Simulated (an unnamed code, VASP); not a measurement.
## Two plane-wave programs on GaP

Contents of INCAR:

```
SYSTEM = GaP
ALGO = Normal
EDIFF = 1E-6
ENCUT = 500
GGA_COMPAT = .FALSE.
ISIF = 2
ISMEAR = 0
LASPH = .TRUE.
LCHARG = .TRUE.
LELF = .TRUE.
LREAL = .FALSE.
LVHAR = .TRUE.
LWAVE = .FALSE.
NBANDS = 16
NELM = 120
PREC = Accurate
SIGMA = 0.1
```

KPOINTS

```
k-points
0
G
  6 6 6
  0 0 0
```

Contents of POSCAR:

```
GaP
1.0
    0.0000000000      2.7200000000      2.7200000000
    2.7200000000      0.0000000000      2.7200000000
    2.7200000000      2.7200000000      0.0000000000
Ga P
1 1
Direct
    0.0000000000      0.0000000000      0.0000000000
    0.2500000000      0.2500000000      0.2500000000
```

Input for the unnamed code:

```yaml
crystal:
  lattice:
    - [0.0, 2.72, 2.72]
    - [2.72, 0.0, 2.72]
    - [2.72, 2.72, 0.0]
  atoms:
    - { symbol: Ga, position: [0.0, 0.0, 0.0] }
    - { symbol: P, position: [0.25, 0.25, 0.25] }
basis:
  ecutwfc: 420
kpoints:
  mp_grid: { grid: [6, 6, 6] }
hamiltonian:
  xc: lda
  pseudopotentials: { kind: paw, paw: { folder: soft_1 } }
scf:
  occupations: { method: gaussian, width: 0.1 }
output:
  forces: true
  stress: true
  eigenvalues: true
```

Alike in both runs: task single point; functional LDA; k mesh 6 × 6 × 6; occupations gaussian, width 0.1 eV; no spin polarisation.

|  | VASP | unnamed code |
| --- | --- | --- |
| version | VASP 6.6.1 | unnamed code |
| potentials or method | VASP PAW LDA potentials, release 64 (Ga_d, P), cutoff 500 eV | scalar-relativistic, plane waves, PAW |
| valence electrons in the cell | 18 | 18 |

```csv
,VASP,unnamed code,unnamed code less VASP
gap on the k mesh at the Fermi level (eV),1.48,1.48,+0.001
least direct gap on the mesh (eV),1.68,1.65,-0.029
pressure (GPa),-2.2,-2.3,-0.06
```

LDA's correlation is that of Perdew and Zunger in VASP and of Perdew and Wang (1992) in the unnamed code.

How long it took:

|  | unnamed code | VASP |
| --- | --- | --- |
| wall time | 0.45 s | not given |
| run on | 4 threads | 1 core |
| processor | Intel Xeon Platinum 8488C (Sapphire Rapids) | AMD EPYC 7R13 (Zen 3) |
| launch command | `dft run input.yaml --threads 4 --pin off --max-ram 10240MiB --backend cpu --events-out ev --progress --plain --runs-dir out` | `mpirun -np 1 vasp_std > vasp.out` |

Each time is that of a single run on a host shared with other jobs, which can slow it. A run may also have computed things that aren't shown. The unnamed code was a development build.
